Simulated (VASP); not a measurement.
Runs of VASP 6.6.1 on Ni. The structure is that of space group P6_3/mmc (No. 194), or close to it. The cells are those of the table. 

```tsv
task	cell	k mesh	cutoff (eV)	gap on the mesh (eV)	pressure (GPa)
single point	a = 2.379, b = 2.379, c = 3.912 Å, angles 90.0, 90.0, 120.0°, 2 atoms	16 × 16 × 9	520	none	(a)
single point	a = 2.449, b = 2.449, c = 4.027 Å, angles 90.0, 90.0, 120.0°, 2 atoms	16 × 16 × 9	520	none	8.8
relaxation of cell and atoms	relaxed from a = 2.492, b = 2.492, c = 4.069 Å, angles 90.0, 90.0, 120.0°, 2 atoms	14 × 14 × 8	600	none	0.1
single point	a = 2.547, b = 2.547, c = 4.189 Å, angles 90.0, 90.0, 120.0°, 2 atoms	16 × 16 × 9	520	none	-12.4
single point	a = 2.414, b = 2.414, c = 3.971 Å, angles 90.0, 90.0, 120.0°, 2 atoms	16 × 16 × 9	520	none	20.0
```

Alike in all rows: level PBE; potentials or basis VASP PAW PBE potentials, release 64 (Ni); no spin polarisation; smearing fermi-dirac 0.1 eV.

Estimate the missing entries.

(a) 34.1.

Caveats: the run has no spin polarisation.

A gap of «none» marks levels without a gap at the run's occupations.

Wall time of the runs with 2 atoms in the input: PBE single point (4 runs), 16 to 23 s each; PBE cell relaxation, 42 s. They ran on one MPI rank of Intel Xeon 6975P-C (Granite Rapids). Launch command: `mpirun -np 1 vasp_std > vasp.out`. This isn't a like-for-like benchmark. The hosts were shared, so the times are rough.
